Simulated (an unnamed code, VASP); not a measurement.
## Ti3GePt in VASP and in the unnamed code

```
CELL_PARAMETERS angstrom
4.61051 0.00000 0.00000
0.00000 4.61051 0.00000
0.00000 0.00000 4.61051
ATOMIC_POSITIONS crystal
Ti 0.00000 0.50000 0.50000
Ti 0.50000 0.00000 0.50000
Ti 0.50000 0.50000 0.00000
Ge 0.50000 0.50000 0.50000
Pt 0.00000 0.00000 0.00000
```

Change from the starting cell: species swapped into the TmBRh3 type (Pm-3m, No. 221).

Alike in both runs: functional PBE; k mesh 8 × 8 × 8; occupations gaussian, width 0.1 eV; no spin polarisation.

The unnamed code relaxed the structure, and its values are those at the end. VASP's run is a single point on that final structure, the one shown.

|  | VASP | unnamed code |
| --- | --- | --- |
| version | VASP 6.6.1 | unnamed code |
| potentials or method | VASP PAW PBE potentials, release 64 (Ti_sv, Ge_d, Pt) | scalar-relativistic, plane waves, PAW |
| plane-wave cutoff (eV) | 620 | 420 |
| valence electrons in the cell | 60 | 68 |

```tsv
	VASP	unnamed code	unnamed code less VASP
gap on the k mesh at the Fermi level (eV)	none	none	-
pressure (GPa)	0.1	0.0	-0.14
```

A gap of «none» marks a metal or a gap that the smearing closes. With one functional, cell and mesh, what is left measures potentials, basis and numerics. VASP's potentials hold 60 valence electrons a cell and the unnamed code's 68, so a difference there can come from the potentials and not from the codes.

Neither program's run includes spin-orbit coupling.

How long it took:

|  | VASP | unnamed code |
| --- | --- | --- |
| wall time | not given | 20 s |
| run on | 4 cores (one MPI rank each) | 1 thread |
| processor | Intel Xeon Platinum 8488C (Sapphire Rapids) | Intel Xeon Platinum 8488C (Sapphire Rapids) |
| launch command | `mpirun -np 4 vasp_std > vasp.out` | `dft run input.yaml --threads 1 --pin off --max-ram 2560MiB --backend cpu --events-out ev --progress --plain --runs-dir out` |

Each time is that of a single run on a shared host, so it is rough. The unnamed code's time covers its whole relaxation, of 3 steps. The unnamed code was a development build.
